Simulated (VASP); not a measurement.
# Rh (P6_3/mmc) in VASP: a series of runs

Rh is run at these levels: PBEsol; tasks: single point.

Program: VASP 6.6.1. These are calculated values, not measurements. Logs are shortened: lines on timing, memory, paths and dates and some standing lists are left out, and cuts for length are marked.

### Step 1. The cell of the first run

It takes space group P6_3/mmc (No. 194, hexagonal). The conventional cell has a = 2.752 Å, b = 2.752 Å, c = 4.185 Å, α = 90.00°, β = 90.00°, γ = 120.00°. Within 3.5 Å of Rh (site symmetry -6m2) lie 12 Rh at 2.63 to 2.75 Å.

This isn't the form of Rh at room conditions, which is fcc.

### Step 2. Single point, PBEsol

File INCAR:

```
PREC = Accurate ; ENCUT = 500
EDIFF = 1E-6 ; ISMEAR = 0
SIGMA = 0.15 ; LREAL = F
LASPH = T ; NELM = 120
ALGO = Normal ; ISIF = 2
LWAVE = F ; LCHARG = F
GGA = PS ; NBANDS = 22
GGA_COMPAT = F
```

File KPOINTS:

```
Automatic mesh
0
Gamma
  18 18 10
```

File POSCAR:

```
Rh
1.0
    2.7516000000      0.0000000000      0.0000000000
   -1.3758000000      2.3829555011      0.0000000000
    0.0000000000      0.0000000000      4.1850000000
Rh
2
Direct
    0.6666666667      0.3333333333      0.7500000000
    0.3333333333      0.6666666667      0.2500000000
```

Potentials or basis: VASP PAW PBE potentials, release 64 (Rh_pv).

Command:

```
> cat potpaw_PBE.64/Rh_pv/POTCAR > POTCAR
> mpirun -np 1 vasp_std > vasp.out
```

OUTCAR:

```text
PREC = Accurate
   ENCUT = 500
   EDIFF = 1E-6
   ISMEAR = 0
   LREAL = F
   LASPH = T
   NELM = 120
   ISIF = 2
   GGA = PS

 ion  position               nearest neighbor table
   1  0.667  0.333  0.750-   2 2.63   2 2.63   2 2.63   2 2.63   2 2.63   2 2.63
   2  0.333  0.667  0.250-   1 2.63   1 2.63   1 2.63   1 2.63   1 2.63   1 2.63

  LATTYP: Found a hexagonal cell.
 ALAT       =     2.7516000000
 C/A-ratio  =     1.5209332752

  Lattice vectors:

 A1 = (   2.7516000000,   0.0000000000,   0.0000000000)
 A2 = (  -1.3758000000,   2.3829555011,   0.0000000000)
 A3 = (   0.0000000000,   0.0000000000,   4.1850000000)

Analysis of symmetry for initial positions (statically):
=====================================================================
 Subroutine PRICEL returns:
 Original cell was already a primitive cell.

 Routine SETGRP: Setting up the symmetry group for a
 hexagonal supercell.

 Subroutine GETGRP returns: Found 24 space group operations
 (whereof 12 operations were pure point group operations)
 out of a pool of 24 trial point group operations.

The static configuration has the point symmetry D_3d.
 The point group associated with its full space group is D_6h.

Analysis of symmetry for dynamics (positions and initial velocities):
=====================================================================
 Subroutine PRICEL returns:
 Original cell was already a primitive cell.

 Routine SETGRP: Setting up the symmetry group for a
 hexagonal supercell.

 Subroutine GETGRP returns: Found 24 space group operations
 (whereof 12 operations were pure point group operations)
 out of a pool of 24 trial point group operations.

The dynamic configuration has the point symmetry D_3d.
 The point group associated with its full space group is D_6h.

 Subroutine INISYM returns: Found 24 space group operations
 (whereof 12 operations are pure point group operations),
 and found     1 'primitive' translations

----------------------------------------------------------------------------------------

                                     Primitive cell

  volume of cell :      27.4408

  direct lattice vectors                    reciprocal lattice vectors
     2.751600000  0.000000000  0.000000000     0.363424916  0.209823473  0.000000000
    -1.375800000  2.382955501  0.000000000     0.000000000  0.419646947  0.000000000
     0.000000000  0.000000000  4.185000000     0.000000000  0.000000000  0.238948626

  length of vectors
     2.751600000  2.751600000  4.185000000     0.419646947  0.419646947  0.238948626

  position of ions in fractional coordinates (direct lattice)
     0.666666667  0.333333333  0.750000000
     0.333333333  0.666666667  0.250000000

  ion indices of the primitive-cell ions
   primitive index   ion index
                 1           1
                 2           2

----------------------------------------------------------------------------------------

 KPOINTS: Automatic mesh

Automatic generation of k-mesh.
 Grid dimensions read from file:
 generate k-points for:   18   18   10

 Generating k-lattice:

  Cartesian coordinates                     Fractional coordinates (reciprocal lattice)
     0.020190273  0.011656860  0.000000000     0.055555556  0.000000000  0.000000000
     0.000000000  0.023313719  0.000000000     0.000000000  0.055555556  0.000000000
     0.000000000  0.000000000  0.023894863     0.000000000  0.000000000  0.100000000

  Length of vectors
     0.023313719  0.023313719  0.023894863

  Shift w.r.t. Gamma in fractional coordinates (k-lattice)
     0.000000000  0.000000000  0.000000000

 Subroutine IBZKPT returns following result:
 ===========================================

 Found    222 irreducible k-points:

 Following reciprocal coordinates:
            Coordinates               Weight
  0.000000  0.000000  0.000000      1.000000
  0.055556  0.000000  0.000000      6.000000
  0.111111  0.000000  0.000000      6.000000
  0.166667  0.000000  0.000000      6.000000
  0.222222  0.000000  0.000000      6.000000
  0.277778  0.000000  0.000000      6.000000
[... 16 lines left out ...]
  0.333333  0.111111  0.000000     12.000000
  0.388889  0.111111  0.000000     12.000000
 [... further k-points ...]
   k-points           NKPTS =    222   k-points in BZ     NKDIM =    222   number of bands    NBANDS=     22
   number of dos      NEDOS =    301   number of ions     NIONS =      2
   total plane-waves  NPLWV =  12800
   dimension x,y,z NGX =    20 NGY =   20 NGZ =   32
   dimension x,y,z NGXF=    40 NGYF=   40 NGZF=   64
   ions per type =               2
   NGX,Y,Z   is equivalent  to a cutoff of  12.08, 12.08, 12.71 a.u.
   NGXF,Y,Z  is equivalent  to a cutoff of  24.17, 24.17, 25.42 a.u.
 SYSTEM =  unknown system
   PREC   = accura    normal or accurate (medium, high low for compatibility)
   ISTART =      0    job   : 0-new  1-cont  2-samecut
   ICHARG =      2    charge: 1-file 2-atom 10-const
   ISPIN  =      1    spin polarized calculation?
   LNONCOLLINEAR =      F non collinear calculations
   LSORBIT =      F    spin-orbit coupling
   LASPH  =      T    aspherical Exc in radial PAW
   ENCUT  =  500.0 eV  36.75 Ry    6.06 a.u.   5.02  5.02  7.63*2*pi/ulx,y,z
   NELM   =    120;   NELMIN=  2; NELMDL= -5     # of ELM steps
   EDIFF  = 0.1E-05   stopping-criterion for ELM
   LREAL  =      F    real-space projection
   EDIFFG = 0.1E-04   stopping-criterion for IOM
   NSW    =      0    number of steps for IOM
   IBRION =     -1    ionic relax: 0-MD 1-quasi-New 2-CG
   NFREE  =      0    steps in history (QN), initial steepest desc. (CG)
   ISIF   =      2    stress and relaxation
   ISYM   =      2    0-nonsym 1-usesym 2-fastsym
   POTIM  = 0.5000    time-step for ionic-motion
   TEBEG  =    0.0;   TEEND  =   0.0 temperature during run
   PSTRESS=    0.0 pullay stress
   NELECT =      30.0000    total number of electrons
   NUPDOWN=      -1.0000    fix difference up-down
   EMIN   =  10.00;   EMAX   =-10.00  energy-range for DOS
   EFERMI =   0.00;   METHOD = LEGACY
   ISMEAR =     0;   SIGMA  =   0.15  broadening in eV -4-tet -1-fermi 0-gaus
   EFERMI_NEDOS =   21; number of points for ismear=-14 and -15
   IALGO  =     38    algorithm
   IMIX   =      4    mixing-type and parameters
     AMIX     =   0.40;   BMIX     =  1.00
     AMIX_MAG =   1.60;   BMIX_MAG =  1.00
  volume/ion in A,a.u.               =      13.72        92.59
  Fermi-wavevector in a.u.,A,eV,Ry     =   1.686487  3.186998 38.698216  2.844239
  Thomas-Fermi vector in A             =   2.769143
   LORBIT       =      0    0 simple, 1 ext, 2 COOP (PROOUT), +10 PAW based schemes
   GGA     = PS    functional components
   LHFCALC =     F    Hartree Fock is set to
   AEXX    =    0.0000 exact exchange contribution
   IVDW    =     0    specifies the selected vdW correction
   LEPSILON=     F    determine dielectric tensor
   LRPA    =     F    only Hartree local field effects (RPA)
 non-spin polarized calculation
 Gauss-broadening in eV      SIGMA  =   0.15
  energy-cutoff  :      500.00
  volume of cell :       27.44
 maximum number of plane-waves:       715
 NGX is ok and might be reduce to    20

 number of electron      30.0000000 magnetization

 Free energy of the ion-electron system (eV)
  ---------------------------------------------------
  ext. energy  EPLUGINS =         0.00000000
  ---------------------------------------------------
  free energy    TOTEN  =       -16.15716391 eV

  energy without entropy =      -16.11789031  energy(sigma->0) =      -16.13752711

 E-fermi :  11.9178     XC(G=0): -14.2249

 val. band max:       11.9147794944   @ k =   0.3889   0.2222   0.0000
 cond. band min:      11.9203933416   @ k =   0.1111   0.1111   0.4000
 fundamental gap:      0.0056138473
 Fermi energy:        11.9178342743

 k-point     1 :       0.0000    0.0000    0.0000
  band No.  band energies     occupation
      1     -35.3950      2.00000
      2     -34.6666      2.00000
      3     -34.6666      2.00000
      4     -34.5237      2.00000
      5     -34.5160      2.00000
      6     -34.5160      2.00000
[... 14 lines left out ...]
     21      30.7351      0.00000
     22      30.8257      0.00000

 k-point     2 :       0.0556    0.0000    0.0000
  band No.  band energies     occupation
      1     -35.3874      2.00000
      2     -34.6799      2.00000
      3     -34.6716      2.00000
      4     -34.5302      2.00000
      5     -34.5280      2.00000
      6     -34.5175      2.00000
[... 14 lines left out ...]
     21      30.7852      0.00000
     22      30.9191      0.00000

 k-point     3 :       0.1111    0.0000    0.0000
  band No.  band energies     occupation
      1     -35.3653      2.00000
      2     -34.7182      2.00000
      3     -34.6858      2.00000
      4     -34.5710      2.00000
      5     -34.5408      2.00000
      6     -34.5222      2.00000
[... 14 lines left out ...]
     21      30.5235      0.00000
     22      31.1515      0.00000

 k-point     4 :       0.1667    0.0000    0.0000
  band No.  band energies     occupation
      1     -35.3298      2.00000
      2     -34.7772      2.00000
      3     -34.7071      2.00000
      4     -34.6326      2.00000
      5     -34.5619      2.00000
      6     -34.5298      2.00000
[... 14 lines left out ...]
     21      30.1093      0.00000
     22      30.2258      0.00000

 k-point     5 :       0.2222    0.0000    0.0000
  band No.  band energies     occupation
      1     -35.2831      2.00000
      2     -34.8498      2.00000
      3     -34.7325      2.00000
      4     -34.7067      2.00000
      5     -34.5910      2.00000
      6     -34.5398      2.00000
[... 417 lines left out ...]
 k-point    22 :       0.2778    0.1111    0.0000
  band No.  band energies     occupation
      1     -35.1519      2.00000
      2     -34.9923      2.00000
      3     -34.8899      2.00000
      4     -34.7744      2.00000
      5     -34.6810      2.00000
      6     -34.5931      2.00000
[... 14 lines left out ...]
     21      24.6186      0.00000
     22      28.0086      0.00000

 k-point    23 :       0.3333    0.1111    0.0000
  band No.  band energies     occupation
      1     -35.0948      2.00000
      2     -35.0496      2.00000
      3     -34.9209      2.00000
      4     -34.8111      2.00000
      5     -34.7245      2.00000
      6     -34.6049      2.00000
[... 14 lines left out ...]
     21      23.7120      0.00000
     22      27.3638      0.00000

 k-point    24 :       0.3889    0.1111    0.0000
  band No.  band energies     occupation
      1     -35.0871      2.00000
      2     -35.0483      2.00000
      3     -34.9407      2.00000
      4     -34.8352      2.00000
      5     -34.7621      2.00000
      6     -34.6126      2.00000
[... 14 lines left out ...]
     21      23.2896      0.00000
     22      26.8392      0.00000

 [... further k-points ...]

------------------------ aborting loop because EDIFF is reached ----------------------------------------

  FORCE on cell =-STRESS in cart. coord.  units (eV):
  Direction    XX          YY          ZZ          XY          YZ          ZX
  --------------------------------------------------------------------------------------
  -------------------------------------------------------------------------------------
  Total       -1.2722659     -1.2722659      1.4528700      0.0000000     -0.0000000      0.0000000
  in kB      -74.2834018    -74.2834018     84.8282771      0.0000000     -0.0000000      0.0000000
  external PRESSURE =     -21.2461755 kB  Pullay stress =       0.0000000 kB

 VOLUME and BASIS-vectors are now :
 -----------------------------------------------------------------------------
  energy-cutoff  :      500.00
  volume of cell :       27.44
      direct lattice vectors                 reciprocal lattice vectors
     2.751600000  0.000000000  0.000000000     0.363424916  0.209823473  0.000000000
    -1.375800000  2.382955501  0.000000000     0.000000000  0.419646947  0.000000000
     0.000000000  0.000000000  4.185000000     0.000000000  0.000000000  0.238948626

 POSITION                                       TOTAL-FORCE (eV/Angst)
 -----------------------------------------------------------------------------------
      1.37580      0.79432      3.13875        -0.000000      0.000000      0.000000
     -0.00000      1.58864      1.04625         0.000000     -0.000000      0.000000
 -----------------------------------------------------------------------------------
    total drift:                               -0.000000      0.000000     -0.000000

  FREE ENERGIE OF THE ION-ELECTRON SYSTEM (eV)
  ---------------------------------------------------
  free  energy   TOTEN  =       -16.1571639121 eV

  energy  without entropy=      -16.1178903069  energy(sigma->0) =      -16.13752711
```

Wall time 84 s (1 thread of Intel Xeon 8481C, shared host); peak memory 0.21 GiB.

Results:

- Free energy: -16.1572 eV
- Pressure: -2.1 GPa
- Band gap on the k mesh: zero (bands 15 and 16 overlap by 2.25 eV)

Stress tensor (GPa, compression positive):
```
-7.43  0.00  0.00
 0.00 -7.43  0.00
 0.00  0.00  8.48
```

Caveat: the stress differs along the axes, from -7 to 8 GPa; the PAW data sets were made with another functional, which shifts forces and pressure a little.

### Step 3. Single point, PBEsol

This run uses another cell than the first one, of 13.36 Å³/atom.

File INCAR:

```
SYSTEM = Rh
PREC     = Accurate       ! precision mode
ENCUT    = 500            ! plane-wave cutoff, eV
EDIFF    = 1E-6           ! SCF threshold, eV
ISMEAR   = 0              ! smearing method
SIGMA    = 0.15           ! smearing width, eV
LREAL    = .FALSE.        ! projectors in reciprocal space
LASPH    = .TRUE.         ! aspherical terms in the spheres
NELM     = 120            ! most SCF steps
ALGO     = Normal         ! electronic algorithm
ISIF     = 2              ! what is computed and relaxed
LWAVE    = .FALSE.        ! write WAVECAR
LCHARG   = .FALSE.        ! write CHGCAR
GGA      = PS             ! functional
NBANDS   = 22             ! bands
GGA_COMPAT= .FALSE.
```

File KPOINTS:

```
regular mesh
0
G
  18 18 10
  0 0 0
```

File POSCAR:

```
Rh
1.0
    2.6261000000      0.0000000000      0.0000000000
   -1.3130500000      2.2742693129      0.0000000000
    0.0000000000      0.0000000000      4.4737000000
Rh
2
Direct
    0.6666666667      0.3333333333      0.7500000000
    0.3333333333      0.6666666667      0.2500000000
```

Potentials or basis: VASP PAW PBE potentials, release 64 (Rh_pv).

Command:

```
> cat potpaw_PBE.64/Rh_pv/POTCAR > POTCAR
> mpirun -np 1 vasp_std > vasp.out
```

Wall time 70 s (1 thread of Intel Xeon 8481C, shared host); peak memory 0.22 GiB.

The run converged. Its results:

```
Free energy            : -16.1571 eV
Pressure               : 5.1 GPa
Band gap on the k mesh : zero (bands 15 and 16 overlap by 2.75 eV)
```

Stress tensor (GPa, compression positive):
```
10.67  0.00  0.00
 0.00 10.67  0.00
 0.00  0.00 -6.03
```

Levels at points of the mesh, in eV from the Fermi level:
```tsv
k point	band 13	band 14	band 15	band 16	band 17	band 18
(0.00, 0.00, 0.00)	-2.70	-1.59	-1.59	0.13	0.22	0.22
(0.50, 0.00, 0.00)	-2.07	0.55	0.76	1.00	3.25	5.45
(0.00, 0.00, 0.50)	-3.17	-3.17	-0.38	-0.38	-0.38	-0.38
(0.50, 0.00, 0.50)	-0.30	-0.30	0.90	0.90	2.76	2.76
```

Caveat: the stress differs along the axes, from -6 to 11 GPa; the PAW data sets were made with another functional, which shifts forces and pressure a little.

### Step 4. Single point, PBEsol

This run uses another cell than the first one, of 13.57 Å³/atom.

File INCAR:

```
  ALGO = Normal
  EDIFF = 1E-6
  ENCUT = 500
  GGA = PS
  GGA_COMPAT = F
  ISIF = 2
  ISMEAR = 0
  LASPH = T
  LCHARG = F
  LREAL = F
  LWAVE = F
  NBANDS = 22
  NELM = 120
  PREC = Accurate
  SIGMA = 0.15
```

File KPOINTS:

```
k-points
0
Gamma
  18 18 10
```

POSCAR: that of step 3 with these lines changed.

```diff
@@ -4,3 +4,3 @@
    -1.3130500000      2.2742693129      0.0000000000
-    0.0000000000      0.0000000000      4.4737000000
+    0.0000000000      0.0000000000      4.5458000000
 Rh
```

Command:

```
> cat potpaw_PBE.64/Rh_pv/POTCAR > POTCAR
> mpirun -np 1 vasp_std > vasp.out
```

Run time: 73 s. Hardware: 1 thread of Intel Xeon (Emerald Rapids), shared host; peak memory 0.21 GiB.

Results (log left out):

```yaml
Free_energy: -16.1319 eV
Pressure: 0.8 GPa
Band_gap_on_the_k_mesh: zero (bands 15 and 16 overlap by 2.73 eV)
```

Stress tensor (GPa, compression positive):
```
  7.63   0.00   0.00
  0.00   7.63   0.00
  0.00   0.00 -12.86
```

Levels at points of the mesh, in eV from the Fermi level:
```
           k point  band 12  band 13  band 14  band 15  band 16  band 17  band 18  band 19
(0.00, 0.00, 0.00)    -2.65    -2.65    -1.42    -1.42     0.03     0.24     0.24     7.77
(0.50, 0.00, 0.00)    -2.47    -1.95     0.50     0.83     1.04     3.24     5.41    10.31
(0.00, 0.00, 0.50)    -3.06    -3.06    -3.06    -0.34    -0.34    -0.34    -0.34    13.99
(0.50, 0.00, 0.50)    -1.42    -0.27    -0.27     0.95     0.95     2.75     2.75     9.67
```

Caveat: the stress differs along the axes, from -13 to 8 GPa; the PAW data sets were made with another functional, which shifts forces and pressure a little.

### Step 5. Summary

| cell | gap on the mesh (eV) | pressure (GPa) |
| --- | --- | --- |
| a = 2.752, b = 2.752, c = 4.185 Å, angles 90.0, 90.0, 120.0°, 2 atoms | none | -2.1 |
| a = 2.626, b = 2.626, c = 4.474 Å, angles 90.0, 90.0, 120.0°, 2 atoms | none | 5.1 |
| a = 2.626, b = 2.626, c = 4.546 Å, angles 90.0, 90.0, 120.0°, 2 atoms | none | 0.8 |

Alike in all rows: task single point; level PBEsol; potentials or basis VASP PAW PBE potentials, release 64 (Rh_pv); no spin polarisation; k mesh 18 × 18 × 10; cutoff (eV) 500; smearing gaussian 0.15 eV.

Caveats: the PAW data sets were made with another functional, which shifts forces and pressure a little; the stress differs along the axes, from -7 to 8 GPa (at least some runs); the stress differs along the axes, from -6 to 11 GPa (at least some runs); the stress differs along the axes, from -13 to 8 GPa (at least some runs).

Absolute energies hang on the potentials; compare differences alone.
